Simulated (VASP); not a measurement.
Set up this calculation in VASP 6.6.1, as the native input.

```
Task                   : single point
Functional             : PBE
Potentials or basis    : VASP PAW PBE potentials, release 64 (N, Si, Mo_sv)
Cutoff                 : 520 eV
k mesh                 : 12 × 12 × 1
Occupations            : gaussian, width 0.04 eV
Spin                   : no spin polarisation
Dipole correction      : yes
Further INCAR settings : ALGO = Normal; EDIFF = 1e-06; NBANDS = 30; NELMDL = -8
```

The structure of Si2MoN4 lies in POSCAR:

```
Si2MoN4
1.0
    2.9692482694      0.0000000000      0.0000000000
   -1.4846241347      2.5714444314      0.0000000000
    0.0000000000      0.0000000000     30.0000000000
N Si Mo
4 2 1
Direct
    0.6666666667      0.3333333333      0.5180978003
    0.3333333333      0.6666666667      0.5925145921
    0.3333333333      0.6666666667      0.6744520787
    0.6666666667      0.3333333333      0.7489836185
    0.3333333333      0.6666666667      0.5340321539
    0.3333333333      0.6666666667      0.7328283503
    0.0000000000      0.0000000000      0.6334777322
```

The input as run:

INCAR

```
SYSTEM = Si2MoN4
PREC = Accurate ; ENCUT = 520
EDIFF = 1E-6 ; ISMEAR = 0
SIGMA = 0.04 ; LREAL = .False.
LASPH = .True. ; NELM = 120
ALGO = Normal ; ISIF = 2
LWAVE = .False. ; LCHARG = .False.
LDIPOL = .True. ; IDIPOL = 3
DIPOL = 0.5 0.5 0.633 ; GGA = PE
NBANDS = 30 ; GGA_COMPAT = .False.
NELMDL = -8
```

KPOINTS

```
Automatic mesh
0
Gamma
  12 12 1
  0 0 0
```

Potentials or basis: VASP PAW PBE potentials, release 64 (N, Si, Mo_sv).

Run with:

```sh
$ cat potpaw_PBE.64/N/POTCAR potpaw_PBE.64/Si/POTCAR potpaw_PBE.64/Mo_sv/POTCAR > POTCAR
$ mpirun -np 1 vasp_std > vasp.out
```

It gave:

| Item | Value |
| --- | --- |
| Largest force | 0.155 eV/Å |
| Band gap on the k mesh | 1.30 eV (least direct gap 1.78 eV) |

It took 4.7 min on 1 thread of Intel(R) Xeon(R) Processor (Emerald Rapids), on a shared host, peak memory 0.42 GiB.
